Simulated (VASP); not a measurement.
# Al4O in VASP: notebook, part 2 of 2

VASP 6.6.1. Earlier steps stand in the parts before.

## Step 3: Single point, PBE

INCAR reads:

```
ALGO = Normal ; EDIFF = 1E-6
ENCUT = 520 ; GGA = PE
ISIF = 2 ; ISMEAR = 0
LASPH = True ; LCHARG = False
LREAL = False ; LWAVE = False
NBANDS = 29 ; NELM = 80
PREC = Accurate ; SIGMA = 0.2
```

KPOINTS reads:

```
k-points
0
Gamma
  8 6 2
```

POSCAR reads:

```
Al4O
1.0
   -1.4512091297     -2.5207737627     -0.0081662534
   -4.4194507554      2.5482767072      0.6182100622
    1.3442648220     -0.7354371879    -10.1663949137
Al O
8 2
Direct
    0.2497326453      0.4708549468      0.6075452704
    0.7497541826     -0.0306846623      0.6145705432
    0.2502583318      1.0306778715      0.3854276861
    0.7502605434      0.5291362986      0.3924492708
   -0.2497808039      0.9486521268      0.1188137763
    0.2501746464      0.5385051191      0.1689631907
    0.7498216843      0.4614971572      0.8310356749
    1.2497882661      0.0513592031      0.8812031041
    0.7496975541      0.8337633569      0.9166007256
    0.2502929500      0.1662385825      1.0833907578
```

Potentials or basis: VASP PAW PBE potentials, release 64 (Al, O).

The run is started by

```console
$ cat potpaw_PBE.64/Al/POTCAR potpaw_PBE.64/O/POTCAR > POTCAR
$ mpirun -np 1 vasp_std > vasp.out
```

OUTCAR:

```text
EDIFF = 1E-6
   ENCUT = 520
   GGA = PE
   ISIF = 2
   ISMEAR = 0
   LASPH = True
   LREAL = False
   NELM = 80
   PREC = Accurate

 ion  position               nearest neighbor table
   1  0.250  0.471  0.608-   4 2.73   7 2.73   4 2.73   7 2.73   3 2.75   2 2.93   2 2.93   2 2.98
                             2 2.98
   2  0.750  0.969  0.615-   4 2.75   3 2.86   3 2.86   7 2.89   1 2.93   1 2.93   1 2.98   1 2.98
                             8 3.03   8 3.03
   3  0.250  0.031  0.385-   1 2.75   2 2.86   2 2.86   6 2.89   4 2.93   4 2.93   4 2.98   4 2.98
                             5 3.03   5 3.03
   4  0.750  0.529  0.392-   1 2.73   6 2.73   1 2.73   6 2.73   2 2.75   3 2.93   3 2.93   3 2.98
                             3 2.98
   5  0.750  0.949  0.119-  10 1.93  10 1.93   9 2.00   6 2.72   6 2.72   8 3.01   8 3.01   3 3.03
                             3 3.03   6 3.27   6 3.28   7 3.33
   6  0.250  0.539  0.169-  10 1.88   5 2.72   5 2.72   4 2.73   4 2.73   3 2.89   5 3.27   5 3.28
                             8 3.33
   7  0.750  0.461  0.831-   9 1.88   8 2.72   8 2.72   1 2.73   1 2.73   2 2.89   8 3.27   8 3.28
                             5 3.33
   8  0.250  0.051  0.881-   9 1.93   9 1.93  10 2.00   7 2.72   7 2.72   5 3.01   5 3.01   2 3.03
                             2 3.03   7 3.27   7 3.28   6 3.33
   9  0.750  0.834  0.917-   7 1.88   8 1.93   8 1.93   5 2.00
  10  0.250  0.166  0.083-   6 1.88   5 1.93   5 1.93   8 2.00

  LATTYP: Found a triclinic cell.
 ALAT       =     5.9023349064
 B/A-ratio  =     0.4928002937
 C/A-ratio  =     1.7418904504
 COS(alpha) =     0.0004653869
 COS(beta)  =     0.2325831954
 COS(gamma) =     0.4919189869

  Lattice vectors:

 A1 = (  -5.8706598851,   0.0275029445,   0.6100438088)
 A2 = (  -1.4512091297,  -2.5207737627,  -0.0081662534)
 A3 = (  -1.3442648220,   0.7354371879,  10.1663949137)

Analysis of symmetry for initial positions (statically):
=====================================================================
 Subroutine PRICEL returns:
[... 162 lines left out ...]
  Thomas-Fermi vector in A             =   2.155338
   LORBIT       =      0    0 simple, 1 ext, 2 COOP (PROOUT), +10 PAW based schemes
   GGA     = PE    functional components
   LHFCALC =     F    Hartree Fock is set to
   AEXX    =    0.0000 exact exchange contribution
   IVDW    =     0    specifies the selected vdW correction
   LEPSILON=     F    determine dielectric tensor
   LRPA    =     F    only Hartree local field effects (RPA)
 non-spin polarized calculation
 Gauss-broadening in eV      SIGMA  =   0.20
  energy-cutoff  :      520.00
  volume of cell :      148.10
 maximum number of plane-waves:      4017
 NGX is ok and might be reduce to    24
   NGX = 11   NGY = 19   NGZ = 39

 number of electron      36.0000003 magnetization

 Free energy of the ion-electron system (eV)
  ---------------------------------------------------
  ext. energy  EPLUGINS =         0.00000000
  ---------------------------------------------------
  free energy    TOTEN  =       -47.88627888 eV

  energy without entropy =      -47.81659343  energy(sigma->0) =      -47.85143615

 E-fermi :   7.8463     XC(G=0): -10.2142

 val. band max:        7.8432604598   @ k =   0.0000   0.0000   0.5000
 cond. band min:       7.8646123249   @ k =   0.5000   0.1667   0.0000
 fundamental gap:      0.0213518651
 Fermi energy:         7.8463380143

 k-point     1 :       0.0000    0.0000    0.0000
  band No.  band energies     occupation
      1     -14.1241      2.00000
      2     -12.8914      2.00000
      3      -2.7214      2.00000
      4      -1.6465      2.00000
      5      -1.1256      2.00000
      6      -0.3340      2.00000
[... 757 lines left out ...]
     28      12.3060      0.00000
     29      12.7298      0.00000

 [... further k-points ...]
[... 5 lines left out ...]
  --------------------------------------------------------------------------------------
  -------------------------------------------------------------------------------------
  Total       -0.0322646     -0.1183237     -0.0807726     -0.0078689      0.0327579     -0.0346722
  in kB       -0.3490427     -1.2800422     -0.8738090     -0.0851267      0.3543795     -0.3750890
  external PRESSURE =      -0.8342980 kB  Pullay stress =       0.0000000 kB

 VOLUME and BASIS-vectors are now :
 -----------------------------------------------------------------------------
  energy-cutoff  :      520.00
  volume of cell :      148.10
      direct lattice vectors                 reciprocal lattice vectors
    -1.451209130 -2.520773763 -0.008166253    -0.171856581 -0.297761943 -0.001183856
    -4.419450755  2.548276707  0.618210062    -0.172997985  0.099692386 -0.030086633
     1.344264822 -0.735437188-10.166394914    -0.010381819  0.006301392 -0.100191877

 POSITION                                       TOTAL-FORCE (eV/Angst)
 -----------------------------------------------------------------------------------
     -1.62663      0.12354     -5.88750         0.003903     -0.002398     -0.000715
     -4.54575      0.12814     -5.65485         0.002946     -0.003104      0.010085
      0.01936     -0.83613     -3.90149        -0.002932      0.003121     -0.010116
     -2.89972     -0.83147     -3.66880        -0.003945      0.002388      0.000661
     -5.12153      0.43892     -0.62757         0.009143     -0.002460     -0.000249
     -2.51582      0.61736     -1.38688         0.002485     -0.001786      0.000801
     -2.01058     -1.32528     -8.16946        -0.002445      0.001749     -0.000696
      0.59510     -1.14685     -8.92895        -0.009102      0.002790      0.001090
     -3.54059     -0.43926     -8.80921         0.016412     -0.007208      0.012136
     -0.98581     -0.26864     -0.74706        -0.016465      0.006906     -0.012996
 -----------------------------------------------------------------------------------
    total drift:                               -0.000001     -0.000000      0.000005

  FREE ENERGIE OF THE ION-ELECTRON SYSTEM (eV)
  ---------------------------------------------------
  free  energy   TOTEN  =       -47.8862788782 eV

  energy  without entropy=      -47.8165934309  energy(sigma->0) =      -47.85143615
```

It took 2.3 min on 1 thread of AMD EPYC 9R14 (Zen 4), shared host; peak memory 0.32 GiB.

What came out:

| Item | Value |
| --- | --- |
| Free energy | -47.8863 eV |
| Pressure | -0.1 GPa |
| Largest force | 0.022 eV/Å |
| Band gap on the k mesh | zero (bands 18 and 19 overlap by 2.44 eV) |

Forces in eV/Å, atoms in the order of the input:
```
Al   0.004 -0.002 -0.001
Al   0.003 -0.003  0.010
Al  -0.003  0.003 -0.010
Al  -0.004  0.002  0.001
Al   0.009 -0.002  0.000
Al   0.002 -0.002  0.001
Al  -0.002  0.002 -0.001
Al  -0.009  0.003  0.001
O    0.016 -0.007  0.012
O   -0.016  0.007 -0.013
```

Levels at points of the mesh, in eV from the Fermi level:
```csv
k point,band 15,band 16,band 17,band 18,band 19,band 20,band 21,band 22
"(0.00, 0.00, 0.00)",-3.34,-2.26,-2.24,-0.23,0.58,1.17,3.05,3.59
"(0.50, 0.00, 0.00)",-1.16,-1.15,-0.85,-0.84,-0.34,-0.33,0.50,0.51
"(0.00, 0.50, 0.00)",-2.44,-0.86,-0.70,-0.18,1.75,1.88,2.62,3.47
"(0.50, 0.50, 0.00)",-2.74,-2.73,-1.71,-1.71,-0.30,-0.29,0.32,0.33
"(0.00, 0.00, 0.50)",-2.72,-2.62,-2.34,0.00,0.62,0.75,2.66,3.53
"(0.50, 0.00, 0.50)",-1.64,-1.64,-0.78,-0.78,-0.64,-0.63,0.60,0.61
"(0.00, 0.50, 0.50)",-3.39,-2.39,0.14,1.50,1.62,2.28,2.62,3.16
"(0.50, 0.50, 0.50)",-2.94,-2.93,-1.69,-1.69,0.31,0.33,0.59,0.59
```

## Step 4: Relaxation of cell and atoms, PBE

INCAR reads:

```
PREC     = Accurate       # precision mode
ENCUT    = 600            # plane-wave cutoff, eV
EDIFF    = 1E-6           # SCF threshold, eV
ISMEAR   = 0              # smearing method
SIGMA    = 0.1            # smearing width, eV
LREAL    = F              # projectors in reciprocal space
LASPH    = T              # aspherical terms in the spheres
NELM     = 60             # most SCF steps
ALGO     = Fast           # electronic algorithm
ISIF     = 3              # what is computed and relaxed
LWAVE    = F              # write WAVECAR
LCHARG   = F              # write CHGCAR
GGA      = PE             # functional
IBRION   = 2              # ionic algorithm
NSW      = 100            # ionic steps
EDIFFG   = -0.01          # ionic threshold
```

KPOINTS reads:

```
Automatic mesh
0
Gamma
  8 14 4
```

POSCAR reads:

```
Al4O
1.0
    5.1388172605      0.0000000000      0.0000000000
    0.0000000000      2.9086723755      0.0000000000
   -2.3949996551      0.0000000000      9.9083281263
Al O
8 2
Direct
    0.6366955516      0.2500000000      0.1075495287
    0.1452604335      0.7500000000      0.1145748014
    0.8547395665      0.2500000000      0.8854251986
    0.3633044484      0.7500000000      0.8924504713
    0.6701668775      0.7500000000      0.6188180346
    0.1304632996      0.2500000000      0.6689674490
    0.8695367004      0.7500000000      0.3310325510
    0.3298331225      0.2500000000      0.3811819654
    0.5828425967      0.7500000000      0.4166049839
    0.4171574033      0.2500000000      0.5833950161
```

The run is started by

```console
$ cat potpaw_PBE.64/Al/POTCAR potpaw_PBE.64/O/POTCAR > POTCAR
$ mpirun -np 1 vasp_std > vasp.out
```

It took 60 min on 1 thread of Oxide Virtual Turin-like, shared host; peak memory 0.6 GiB.

The run converged. Its results:

```yaml
Free_energy: -47.8961 eV
Relaxed_volume: 14.79 Å³/atom
Relaxed_cell: a = 5.072 Å, b = 2.914 Å, c = 10.256 Å, α = 90.00°, β = 102.56°, γ = 90.00°
Space_group_after_relaxing_to_0.1_Å: P2_1/m (No. 11)
Energy_gained_by_relaxing: 1.8 meV/atom
Ionic_steps: 14
Pressure_after_relaxing: 0.0 GPa
Largest_force_after_relaxing: 0.008 eV/Å
Band_gap_on_the_k_mesh: zero (bands 18 and 19 overlap by 2.67 eV)
```

Forces on the atoms (eV/Å):
```
Al  -0.006  0.000 -0.004
Al  -0.001  0.000  0.000
Al   0.001  0.000  0.000
Al   0.006  0.000  0.004
Al   0.005  0.000 -0.007
Al   0.008  0.000  0.000
Al  -0.008  0.000  0.000
Al  -0.005  0.000  0.007
O   -0.003  0.000 -0.005
O    0.003  0.000  0.005
```

The path:
| step | energy change (eV) | largest force (eV/Å) | pressure (GPa) | volume (Å³) |
| --- | --- | --- | --- | --- |
| 1 | 0.0000 | 0.1681 | -0.25 | 148.10 |
| 2 | -0.0081 | 0.1077 | 0.06 | 147.61 |
| 3 | -0.0099 | 0.1224 | 0.30 | 147.24 |
| 4 | -0.0121 | 0.0796 | -0.06 | 147.75 |
| 5 | -0.0122 | 0.0963 | -0.15 | 147.89 |
| 6 | -0.0141 | 0.0441 | -0.11 | 147.93 |
| 7 | -0.0149 | 0.0653 | -0.05 | 147.97 |
| 8 | -0.0161 | 0.0460 | 0.02 | 147.86 |
| 9 | -0.0168 | 0.0538 | 0.11 | 147.71 |
| 10 | -0.0174 | 0.0405 | -0.06 | 147.99 |
| 11 | -0.0174 | 0.0326 | -0.05 | 147.96 |
| 12 | -0.0176 | 0.0150 | 0.02 | 147.90 |
| 13 | -0.0176 | 0.0149 | 0.02 | 147.90 |
| 14 | -0.0177 | 0.0085 | -0.01 | 147.95 |

Final structure:
```xyz
10
Lattice="5.0721 0.0000 0.0345 0.0000 2.9138 0.0000 -2.2984 0.0000 9.9951" Properties=species:S:1:pos:R:3 pbc="T T T"
Al    2.9720    0.7284    1.1083
Al    0.4809    2.1853    1.1523
Al    2.2928    0.7284    8.8773
Al   -0.1984    2.1853    8.9213
Al    1.9582    2.1853    6.2021
Al   -0.8951    0.7284    6.7437
Al    3.6688    2.1853    3.2858
Al    0.8155    0.7284    3.8274
O     2.0239    2.1853    4.1960
O     0.7498    0.7284    5.8335
```

Levels at points of the mesh, in eV from the Fermi level:
```csv
k point,band 15,band 16,band 17,band 18,band 19,band 20,band 21,band 22
"(0.00, 0.00, 0.00)",-3.37,-2.25,-2.08,-0.11,0.41,1.03,2.95,3.67
"(0.50, 0.00, 0.00)",-3.43,-2.16,0.15,1.56,1.86,2.41,2.73,3.11
"(0.00, 0.50, 0.00)",-1.13,-1.13,-0.82,-0.82,-0.27,-0.27,0.48,0.48
"(0.50, 0.50, 0.00)",-2.96,-2.96,-1.73,-1.73,0.28,0.28,0.49,0.49
"(0.00, 0.00, 0.50)",-2.76,-2.50,-2.43,-0.06,0.73,0.73,2.78,3.57
"(0.50, 0.00, 0.50)",-2.53,-0.86,-0.74,-0.02,2.08,2.10,2.65,3.65
"(0.00, 0.50, 0.50)",-1.58,-1.58,-0.75,-0.75,-0.53,-0.53,0.63,0.63
"(0.50, 0.50, 0.50)",-2.75,-2.75,-1.81,-1.81,-0.18,-0.18,0.23,0.23
```

## Step 5: The runs side by side

| task | cell | k mesh | cutoff (eV) | smearing | gap on the mesh (eV) | pressure (GPa) | largest force (eV/Å) |
| --- | --- | --- | --- | --- | --- | --- | --- |
| single point | a = 5.139, b = 2.909, c = 10.194 Å, angles 90.0, 103.6, 90.0°, 10 atoms, atomic positions A | 4 × 6 × 2 | 520 | gaussian 0.1 eV | none | -0.1 | 0.19 |
| single point | a = 2.909, b = 5.139, c = 10.281 Å, angles 105.5, 90.0, 90.1°, 10 atoms, atomic positions B | 8 × 6 × 2 | 520 | gaussian 0.2 eV | none | -0.1 | 0.02 |
| relaxation of cell and atoms | relaxed from a = 5.139, b = 2.909, c = 10.194 Å, angles 90.0, 103.6, 90.0°, 10 atoms, atomic positions A | 8 × 14 × 4 | 600 | gaussian 0.1 eV | none | 0.0 | 0.01 |

Alike in all rows: level PBE; potentials or basis VASP PAW PBE potentials, release 64 (Al, O); no spin polarisation.

Caveats: some runs use coarse meshes.

Absolute energies hang on the potentials; compare differences alone.

The gap in the log of VASP goes by the Fermi energy; the results here count the filled bands.